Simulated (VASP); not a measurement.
# Te2Pd in VASP: notebook

The runs below take Te2Pd through single point, with PBE.

Program: VASP 6.6.1. These are calculated values, not measurements. Logs are shortened: lines on timing, memory, paths and dates and some standing lists are left out, and cuts for length are marked.

### Step 1. The cell of the first run

The cell holds a slab with vacuum, 3 atoms: a = 3.988 Å, b = 3.988 Å, c = 30.618 Å, α = 90.00°, β = 90.00°, γ = 120.00°.

### Step 2. Single point, PBE

File INCAR:

```
SYSTEM = Te2Pd
  PREC = Accurate
  ENCUT = 400
  EDIFF = 1E-6
  ISMEAR = 0
  SIGMA = 0.01
  LREAL = .False.
  LASPH = .True.
  NELM = 120
  ALGO = Normal
  ISIF = 2
  LWAVE = .False.
  LCHARG = .False.
  LDIPOL = .True.
  IDIPOL = 3
  DIPOL = 0.5 0.5 0.294
  GGA = PE
  NBANDS = 18
  GGA_COMPAT = .False.
  NELMDL = -8
```

File KPOINTS:

```
regular mesh
0
Gamma
  6 6 1
  0 0 0
```

File POSCAR:

```
Te2Pd
1.0
    3.9875891436      0.0000000000      0.0000000000
   -1.9937945718      3.4533534982      0.0000000000
    0.0000000000      0.0000000000     30.6184551592
Pd Te
1 2
Direct
    0.0000000000      0.0000000000      0.2939403687
    0.3333333333      0.6666666667      0.3393655954
    0.6666666667      0.3333333333      0.2485151420
```

Potentials or basis: VASP PAW PBE potentials, release 64 (Pd, Te).

Command:

```
cat potpaw_PBE.64/Pd/POTCAR potpaw_PBE.64/Te/POTCAR > POTCAR
mpirun -np 1 vasp_std > vasp.out
```

OUTCAR:

```text
SYSTEM = Te2Pd
   PREC = Accurate
   ENCUT = 400
   EDIFF = 1E-6
   ISMEAR = 0
   LREAL = .False.
   LASPH = .True.
   NELM = 120
   ISIF = 2
   GGA = PE
   NELMDL = -8

 ion  position               nearest neighbor table
   1  0.000  0.000  0.294-   2 2.69   3 2.69   2 2.69   3 2.69   3 2.69   2 2.69
   2  0.333  0.667  0.339-   1 2.69   1 2.69   1 2.69   3 3.61   3 3.61   3 3.61
   3  0.667  0.333  0.249-   1 2.69   1 2.69   1 2.69   2 3.61   2 3.61   2 3.61

  LATTYP: Found a hexagonal cell.
 ALAT       =     3.9875891436
 C/A-ratio  =     7.6784377870

  Lattice vectors:

 A1 = (   3.9875891436,   0.0000000000,   0.0000000000)
 A2 = (  -1.9937945718,   3.4533534982,   0.0000000000)
 A3 = (   0.0000000000,   0.0000000000,  30.6184551592)

Analysis of symmetry for initial positions (statically):
=====================================================================
 Subroutine PRICEL returns:
 Original cell was already a primitive cell.

 Routine SETGRP: Setting up the symmetry group for a
 hexagonal supercell.

 Subroutine GETGRP returns: Found 12 space group operations
 (whereof  6 operations were pure point group operations)
 out of a pool of 24 trial point group operations.

The static configuration has the point symmetry C_3v.
 The point group associated with its full space group is D_3d.

Analysis of symmetry for dynamics (positions and initial velocities):
=====================================================================
 Subroutine PRICEL returns:
 Original cell was already a primitive cell.

 Routine SETGRP: Setting up the symmetry group for a
 hexagonal supercell.

 Subroutine GETGRP returns: Found 12 space group operations
 (whereof  6 operations were pure point group operations)
 out of a pool of 24 trial point group operations.

The dynamic configuration has the point symmetry C_3v.
 The point group associated with its full space group is D_3d.

 Subroutine INISYM returns: Found 12 space group operations
 (whereof  6 operations are pure point group operations),
 and found     1 'primitive' translations

----------------------------------------------------------------------------------------

                                     Primitive cell

  volume of cell :     421.6331

  direct lattice vectors                    reciprocal lattice vectors
     3.987589144  0.000000000  0.000000000     0.250778093  0.144786799  0.000000000
    -1.993794572  3.453353498  0.000000000     0.000000000  0.289573599  0.000000000
     0.000000000  0.000000000 30.618455159     0.000000000  0.000000000  0.032660041

  length of vectors
     3.987589144  3.987589144 30.618455159     0.289573599  0.289573599  0.032660041

  position of ions in fractional coordinates (direct lattice)
     0.000000000  0.000000000  0.293940369
     0.333333333  0.666666667  0.339365595
     0.666666667  0.333333333  0.248515142

  ion indices of the primitive-cell ions
   primitive index   ion index
                 1           1
                 2           2
                 3           3

----------------------------------------------------------------------------------------

 KPOINTS: regular mesh

Automatic generation of k-mesh.
 Grid dimensions read from file:
 generate k-points for:    6    6    1

 Generating k-lattice:

  Cartesian coordinates                     Fractional coordinates (reciprocal lattice)
     0.041796349  0.024131133  0.000000000     0.166666667 -0.000000000  0.000000000
     0.000000000  0.048262266  0.000000000     0.000000000  0.166666667  0.000000000
     0.000000000  0.000000000  0.032660041     0.000000000  0.000000000  1.000000000

  Length of vectors
     0.048262266  0.048262266  0.032660041

  Shift w.r.t. Gamma in fractional coordinates (k-lattice)
     0.000000000  0.000000000  0.000000000

 Subroutine IBZKPT returns following result:
 ===========================================

 Found      7 irreducible k-points:

 Following reciprocal coordinates:
            Coordinates               Weight
  0.000000  0.000000  0.000000      1.000000
  0.166667  0.000000  0.000000      6.000000
  0.333333  0.000000  0.000000      6.000000
  0.500000 -0.000000  0.000000      3.000000
  0.166667  0.166667  0.000000      6.000000
  0.333333  0.166667  0.000000     12.000000
  0.333333  0.333333  0.000000      2.000000
   k-points           NKPTS =      7   k-points in BZ     NKDIM =      7   number of bands    NBANDS=     18
   number of dos      NEDOS =    301   number of ions     NIONS =      3
   total plane-waves  NPLWV = 156800
   dimension x,y,z NGX =    28 NGY =   28 NGZ =  200
   dimension x,y,z NGXF=    56 NGYF=   56 NGZF=  400
   ions per type =               1   2
   NGX,Y,Z   is equivalent  to a cutoff of  11.67, 11.67, 10.86 a.u.
   NGXF,Y,Z  is equivalent  to a cutoff of  23.35, 23.35, 21.72 a.u.
 SYSTEM =  Te2Pd
   PREC   = accura    normal or accurate (medium, high low for compatibility)
   ISTART =      0    job   : 0-new  1-cont  2-samecut
   ICHARG =      2    charge: 1-file 2-atom 10-const
   ISPIN  =      1    spin polarized calculation?
   LNONCOLLINEAR =      F non collinear calculations
   LSORBIT =      F    spin-orbit coupling
   LASPH  =      T    aspherical Exc in radial PAW
   ENCUT  =  400.0 eV  29.40 Ry    5.42 a.u.   6.50  6.50 49.93*2*pi/ulx,y,z
   NELM   =    120;   NELMIN=  2; NELMDL= -8     # of ELM steps
   EDIFF  = 0.1E-05   stopping-criterion for ELM
   LREAL  =      F    real-space projection
   EDIFFG = 0.1E-04   stopping-criterion for IOM
   NSW    =      0    number of steps for IOM
   IBRION =     -1    ionic relax: 0-MD 1-quasi-New 2-CG
   NFREE  =      0    steps in history (QN), initial steepest desc. (CG)
   ISIF   =      2    stress and relaxation
   ISYM   =      2    0-nonsym 1-usesym 2-fastsym
   POTIM  = 0.5000    time-step for ionic-motion
   TEBEG  =    0.0;   TEEND  =   0.0 temperature during run
   PSTRESS=    0.0 pullay stress
   NELECT =      22.0000    total number of electrons
   NUPDOWN=      -1.0000    fix difference up-down
   EMIN   =  10.00;   EMAX   =-10.00  energy-range for DOS
   EFERMI =   0.00;   METHOD = LEGACY
   ISMEAR =     0;   SIGMA  =   0.01  broadening in eV -4-tet -1-fermi 0-gaus
   EFERMI_NEDOS =   21; number of points for ismear=-14 and -15
   IALGO  =     38    algorithm
   IMIX   =      4    mixing-type and parameters
     AMIX     =   0.40;   BMIX     =  1.00
     AMIX_MAG =   1.60;   BMIX_MAG =  1.00
  volume/ion in A,a.u.               =     140.54       948.44
  Fermi-wavevector in a.u.,A,eV,Ry     =   0.611746  1.156031  5.091744  0.374233
  Thomas-Fermi vector in A             =   1.667782
   LORBIT       =      0    0 simple, 1 ext, 2 COOP (PROOUT), +10 PAW based schemes
   GGA     = PE    functional components
   LHFCALC =     F    Hartree Fock is set to
   AEXX    =    0.0000 exact exchange contribution
   IVDW    =     0    specifies the selected vdW correction
   LEPSILON=     F    determine dielectric tensor
   LRPA    =     F    only Hartree local field effects (RPA)
 non-spin polarized calculation
 Gauss-broadening in eV      SIGMA  =   0.01
  energy-cutoff  :      400.00
  volume of cell :      421.63
 maximum number of plane-waves:      7791
 NGX is ok and might be reduce to    28
   NGX = 13   NGY = 13   NGZ = 99

 dipolmoment           0.000000      0.000000     -0.000001 electrons x Angstroem

 number of electron      22.0000008 magnetization

 dipolmoment           0.000000      0.000000      0.000005 electrons x Angstroem

 Free energy of the ion-electron system (eV)
  ---------------------------------------------------
  ext. energy  EPLUGINS =         0.00000000
  ---------------------------------------------------
  free energy    TOTEN  =       -12.20923423 eV

  energy without entropy =      -12.20923423  energy(sigma->0) =      -12.20923423

 E-fermi :  -2.2522     XC(G=0):  -2.3207

 val. band max:       -2.3560636805   @ k =   0.0000   0.0000   0.0000
 cond. band min:      -1.9214397690   @ k =   0.1667   0.0000   0.0000
 fundamental gap:      0.4346239115
 Fermi energy:        -2.2521850687

 k-point     1 :       0.0000    0.0000    0.0000
  band No.  band energies     occupation
      1     -15.0590      2.00000
      2     -13.3546      2.00000
      3      -7.3941      2.00000
      4      -7.3699      2.00000
      5      -7.3699      2.00000
      6      -5.9395      2.00000
      7      -5.9395      2.00000
      8      -4.4472      2.00000
      9      -3.1452      2.00000
     10      -2.3561      2.00000
     11      -2.3561      2.00000
     12      -0.6811      0.00000
     13      -0.6811      0.00000
     14       1.4612      0.00000
     15       1.6342      0.00000
     16       2.1171      0.00000
     17       2.2416      0.00000
     18       2.6149      0.00000

 k-point     2 :       0.1667    0.0000    0.0000
  band No.  band energies     occupation
      1     -14.7952      2.00000
      2     -13.3158      2.00000
      3      -7.4421      2.00000
      4      -7.2556      2.00000
      5      -7.1570      2.00000
      6      -6.1444      2.00000
      7      -6.0131      2.00000
      8      -4.7395      2.00000
      9      -3.4164      2.00000
     10      -2.7727      2.00000
     11      -2.7592      2.00000
     12      -1.9214      0.00000
     13      -0.8606      0.00000
     14       1.9094      0.00000
     15       2.0532      0.00000
     16       2.5616      0.00000
     17       2.6361      0.00000
     18       2.8630      0.00000

 k-point     3 :       0.3333    0.0000    0.0000
  band No.  band energies     occupation
      1     -14.1276      2.00000
      2     -13.2823      2.00000
      3      -7.5818      2.00000
      4      -7.0787      2.00000
      5      -6.9373      2.00000
      6      -6.5040      2.00000
      7      -5.9566      2.00000
      8      -5.2046      2.00000
      9      -4.6830      2.00000
     10      -3.7711      2.00000
     11      -3.5563      2.00000
     12      -1.7224      0.00000
     13      -0.9205      0.00000
     14       1.4940      0.00000
     15       2.6398      0.00000
     16       2.9669      0.00000
     17       3.4140      0.00000
     18       3.6800      0.00000

 k-point     4 :       0.5000   -0.0000    0.0000
  band No.  band energies     occupation
      1     -13.5190      2.00000
      2     -13.4620      2.00000
      3      -8.1236      2.00000
      4      -7.0486      2.00000
      5      -6.5274      2.00000
      6      -6.4263      2.00000
      7      -5.6817      2.00000
      8      -5.5976      2.00000
      9      -5.1022      2.00000
     10      -4.4248      2.00000
     11      -4.1048      2.00000
     12      -1.3485      0.00000
     13      -0.9077      0.00000
     14       1.2133      0.00000
     15       2.6061      0.00000
     16       3.4613      0.00000
     17       3.5651      0.00000
     18       4.6663      0.00000

 k-point     5 :       0.1667    0.1667    0.0000
  band No.  band energies     occupation
      1     -14.3268      2.00000
      2     -13.2743      2.00000
      3      -7.4153      2.00000
      4      -7.1905      2.00000
      5      -6.8276      2.00000
      6      -6.3015      2.00000
      7      -6.2998      2.00000
      8      -5.2271      2.00000
      9      -4.0877      2.00000
     10      -4.0276      2.00000
     11      -2.8501      2.00000
     12      -1.8340      0.00000
     13      -1.5448      0.00000
     14       2.4573      0.00000
     15       2.5527      0.00000
     16       3.1209      0.00000
     17       3.3337      0.00000
     18       3.4550      0.00000

 k-point     6 :       0.3333    0.1667    0.0000
  band No.  band energies     occupation
      1     -13.6728      2.00000
      2     -13.3097      2.00000
      3      -7.7353      2.00000
      4      -7.2300      2.00000
      5      -6.6510      2.00000
      6      -6.3088      2.00000
      7      -6.0908      2.00000
      8      -5.5249      2.00000
      9      -5.1778      2.00000
     10      -4.4561      2.00000
     11      -3.7846      2.00000
     12      -1.8592      0.00000
     13      -1.3417      0.00000
     14       2.1781      0.00000
     15       3.2174      0.00000
     16       3.7399      0.00000
     17       4.2491      0.00000
     18       4.4476      0.00000

 k-point     7 :       0.3333    0.3333    0.0000
  band No.  band energies     occupation
      1     -13.3687      2.00000
      2     -13.3687      2.00000
      3      -7.3175      2.00000
      4      -7.3175      2.00000
      5      -7.2225      2.00000
      6      -6.2274      2.00000
      7      -6.2274      2.00000
      8      -5.7248      2.00000
      9      -4.9107      2.00000
     10      -4.4409      2.00000
     11      -4.4409      2.00000
     12      -1.8400      0.00000
     13      -1.8400      0.00000
     14       2.5597      0.00000
     15       4.0099      0.00000
     16       4.0099      0.00000
     17       4.6966      0.00000
     18       5.3083      0.00000

------------------------ aborting loop because EDIFF is reached ----------------------------------------

 vacuum level on the upper side and lower side of the slab       (xc-potential included)        -0.006        -0.006

  FORCE on cell =-STRESS in cart. coord.  units (eV):
  Direction    XX          YY          ZZ          XY          YZ          ZX
  --------------------------------------------------------------------------------------
  -------------------------------------------------------------------------------------
  Total        0.7393080      0.7393080      0.1494605      0.0000000      0.0000000      0.0000000
  in kB        2.8093205      2.8093205      0.5679399      0.0000000      0.0000000      0.0000000
  external PRESSURE =       2.0621937 kB  Pullay stress =       0.0000000 kB

 VOLUME and BASIS-vectors are now :
 -----------------------------------------------------------------------------
  energy-cutoff  :      400.00
  volume of cell :      421.63
      direct lattice vectors                 reciprocal lattice vectors
     3.987589144  0.000000000  0.000000000     0.250778093  0.144786799  0.000000000
    -1.993794572  3.453353498  0.000000000     0.000000000  0.289573599  0.000000000
     0.000000000  0.000000000 30.618455159     0.000000000  0.000000000  0.032660041

 POSITION                                       TOTAL-FORCE (eV/Angst)
 -----------------------------------------------------------------------------------
      0.00000      0.00000      9.00000         0.000000     -0.000000      0.000000
     -0.00000      2.30224     10.39085         0.000000     -0.000000      0.074038
      1.99379      1.15112      7.60915        -0.000000      0.000000     -0.074038
 -----------------------------------------------------------------------------------
    total drift:                                0.000000      0.000000      0.000093

  FREE ENERGIE OF THE ION-ELECTRON SYSTEM (eV)
  ---------------------------------------------------
  free  energy   TOTEN  =       -12.2092342301 eV

  energy  without entropy=      -12.2092342301  energy(sigma->0) =      -12.20923423

 vacuum level on the upper side and lower side of the slab         2.209         2.209
```

Wall time 48 s (1 thread of AMD EPYC 9R45 (Zen 5), shared host); peak memory 0.37 GiB.

Results:

* Free energy: -12.2092 eV
* Largest force: 0.074 eV/Å
* Band gap on the k mesh: 0.43 eV, indirect (least direct gap 0.84 eV)

Forces on the atoms (eV/Å):
```
Pd   0.000  0.000  0.000
Te   0.000  0.000  0.074
Te   0.000  0.000 -0.074
```

Caveat: spin-orbit coupling is left out, which moves the levels of the heavy elements.

### Step 3. Single point, PBE

File INCAR:

```
PREC = Accurate
ENCUT = 400
EDIFF = 1E-6
ISMEAR = 0
SIGMA = 0.01
LREAL = F
LASPH = T
NELM = 120
ALGO = Normal
ISIF = 2
LWAVE = F
LCHARG = F
LDIPOL = T
IDIPOL = 3
DIPOL = 0.5 0.5 0.294
GGA = PE
NBANDS = 18
GGA_COMPAT = F
NELMDL = -8
```

File KPOINTS:

```
regular mesh
0
Gamma
  6 6 1
```

POSCAR is that of step 2.

Potentials or basis: VASP PAW PBE potentials, release 64 (Pd, Te).

Command:

```
cat potpaw_PBE.64/Pd/POTCAR potpaw_PBE.64/Te/POTCAR > POTCAR
mpirun -np 1 vasp_std > vasp.out
```

Wall time 49 s (1 thread of AMD EPYC 9R45 (Zen 5), shared host); peak memory 0.37 GiB.

It converged, with:

* Free energy: -12.2092 eV
* Largest force: 0.074 eV/Å
* Band gap on the k mesh: 0.43 eV, indirect (least direct gap 0.84 eV)

Forces on the atoms (eV/Å):
```
Pd   0.000  0.000  0.000
Te   0.000  0.000  0.074
Te   0.000  0.000 -0.074
```

Levels at points of the mesh, in eV from the valence-band top:
```
           k point  band 7  band 8  band 9  band 10  band 11  band 12  band 13  band 14  band 15  band 16
(0.00, 0.00, 0.00)   -3.58   -2.09   -0.79     0.00     0.00     1.68     1.68     3.82     3.99     4.47
(0.50, 0.00, 0.00)   -3.33   -3.24   -2.75    -2.07    -1.75     1.01     1.45     3.57     4.96     5.82
```

Caveat: spin-orbit coupling is left out, which moves the levels of the heavy elements.
